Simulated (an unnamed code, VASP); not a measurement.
## One calculation of Ba3S2, two programs

File INCAR:

```
SYSTEM = Ba3S2
PREC = Accurate
ENCUT = 600
EDIFF = 1E-6
ISMEAR = 0
SIGMA = 0.1
LREAL = .False.
LASPH = .True.
NELM = 80
ALGO = Normal
ISIF = 3
LWAVE = .False.
LCHARG = .False.
GGA = PE
IBRION = 2
NSW = 90
EDIFFG = -0.04
```

The input KPOINTS:

```
Automatic mesh
0
Gamma
  3 3 3
  0 0 0
```

The input POSCAR:

```
Ba3S2
1.0
    3.6859174745      2.1280654461      6.7089233200
   -3.6859174745      2.1280654461      6.7089233200
    0.0000000000     -4.2561308923      6.7089233200
Ba S
6 4
Direct
    0.0562500000      0.4437500000      0.7500000000
    0.7500000000      0.0562500000      0.4437500000
    0.4437500000      0.7500000000      0.0562500000
    0.9437500000      0.5562500000      0.2500000000
    0.2500000000      0.9437500000      0.5562500000
    0.5562500000      0.2500000000      0.9437500000
    0.8521800000      0.8521800000      0.8521800000
    0.6478200000      0.6478200000      0.6478200000
    0.1478200000      0.1478200000      0.1478200000
    0.3521800000      0.3521800000      0.3521800000
```

Input for the unnamed code:

```yaml
crystal:
  lattice:
    - [3.6859174745, 2.1280654461, 6.70892332]
    - [-3.6859174745, 2.1280654461, 6.70892332]
    - [0.0, -4.2561308923, 6.70892332]
  atoms:
    - { symbol: Ba, position: [0.05625, 0.44375, 0.75] }
    - { symbol: Ba, position: [0.75, 0.05625, 0.44375] }
    - { symbol: Ba, position: [0.44375, 0.75, 0.05625] }
    - { symbol: Ba, position: [0.94375, 0.55625, 0.25] }
    - { symbol: Ba, position: [0.25, 0.94375, 0.55625] }
    - { symbol: Ba, position: [0.55625, 0.25, 0.94375] }
    - { symbol: S, position: [0.85218, 0.85218, 0.85218] }
    - { symbol: S, position: [0.64782, 0.64782, 0.64782] }
    - { symbol: S, position: [0.14782, 0.14782, 0.14782] }
    - { symbol: S, position: [0.35218, 0.35218, 0.35218] }
basis:
  ecutwfc: 420
kpoints:
  mp_grid: { grid: [3, 3, 3] }
hamiltonian:
  xc: pbe
scf:
  occupations: { method: gaussian, width: 0.1 }
  lower_state_search: "off"
output:
  forces: true
  stress: true
  eigenvalues: true
relax:
  adjacent_minimum: "off"
  f_tol: 0.04
  max_steps: 70
  cell: { stress_tol: 0.4 }
```

Alike in both runs: task relaxation of cell and atoms; functional PBE; k mesh 3 × 3 × 3; occupations gaussian, width 0.1 eV; no spin polarisation.

```csv
,VASP,unnamed code
version,VASP 6.6.1,unnamed code
potentials or method,"VASP PAW PBE potentials, release 64 (Ba_sv, S), cutoff 600 eV","scalar-relativistic, plane waves, PAW"
valence electrons in the cell,84,84
```

```csv
,VASP,unnamed code,unnamed code less VASP
"gap on the k mesh at the Fermi level, each at its own relaxed structure (eV)",none,none,-
relaxed volume (Å³/atom),39.67,38.99,-0.677
relaxed cell length with the largest relative difference (Å),8.852,8.801,-0.0510
```

A gap of «none» marks a metal or a gap that the smearing closes.

Spin-orbit coupling is off throughout. Noted on VASP's run: the volume moved by over 15 %.

Cost of the runs:

|  | unnamed code | VASP |
| --- | --- | --- |
| wall time | 75 s | not given |
| run on | 1 thread | 1 core |
| processor | Arm Neoverse V1 | virtual AMD Turin |
| launch command | `dft run input.yaml --threads 1 --pin off --max-ram 2560MiB --backend cpu --events-out ev --progress --plain --runs-dir out` | `mpirun -np 1 vasp_std > vasp.out` |

Each run was timed once on a shared host, so it is rough. The unnamed code's time covers its whole relaxation, of 6 steps. The unnamed code was a development build. These times show the scale of the cost.
